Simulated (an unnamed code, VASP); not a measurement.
## ZnO: VASP beside the unnamed code

INCAR

```
SYSTEM = ZnO
PREC = Accurate
ENCUT = 1340
EDIFF = 1E-6
ISMEAR = 0
SIGMA = 0.01
LREAL = .FALSE.
LASPH = .TRUE.
NELM = 120
ALGO = Normal
ISIF = 2
LWAVE = .FALSE.
LCHARG = .TRUE.
GGA = PE
LELF = .TRUE.
LVHAR = .TRUE.
NBANDS = 26
GGA_COMPAT = .FALSE.
```

Contents of KPOINTS:

```
regular mesh
0
G
  12 12 4
  0 0 0
```

POSCAR

```
ZnO
1.0
    3.1942263078      0.0000000000      0.0000000000
   -1.5971082386      2.7662762080      0.0000000000
    0.0000000000      0.0000000000      5.1174605786
Zn O
2 2
Direct
    0.3333333333      0.6666666667      0.5000000000
    0.6666666667      0.3333333333      0.0000000000
    0.6666666667      0.3333333333      0.3790100000
    0.3333333333      0.6666666667      0.8790100000
```

Input for the unnamed code:

```yaml
crystal:
  lattice:
    - [3.1942263077725457, 0.0, 0.0]
    - [-1.5971082386484103, 2.7662762080397956, 0.0]
    - [0.0, 0.0, 5.117460578595031]
  atoms:
    - { symbol: Zn, position: [0.3333333333333333, 0.6666666666666666, 0.5] }
    - { symbol: Zn, position: [0.6666666666666666, 0.3333333333333333, 0.0] }
    - { symbol: O, position: [0.6666666666666666, 0.3333333333333333, 0.37901] }
    - { symbol: O, position: [0.3333333333333333, 0.6666666666666666, 0.87901] }
basis:
  ecutwfc: 500.0
kpoints:
  mp_grid:
    grid: [12, 12, 4]
hamiltonian:
  xc: pbe
  pseudopotentials:
    kind: paw
scf:
  occupations:
    method: fixed
output:
  stress: true
```

Alike in both runs: task single point; functional PBE; k mesh 12 × 12 × 4; no spin polarisation.

|  | VASP | unnamed code |
| --- | --- | --- |
| version | VASP 6.6.1 | unnamed code |
| potentials or method | VASP PAW PBE potentials, release 64 (Zn, O_h), cutoff 1340 eV | plane waves, PAW |
| occupations | gaussian, width 0.01 eV | fixed |
| valence electrons in the cell | 36 | 36 |

|  | VASP | unnamed code | unnamed code less VASP |
| --- | --- | --- | --- |
| pressure (GPa) | 14.7 | 13.5 | -1.19 |
| traceless stress, the component that is largest in VASP (GPa) | 1.37 | 1.33 | -0.046 |

The unnamed code's warnings: structure snapped to symmetry.
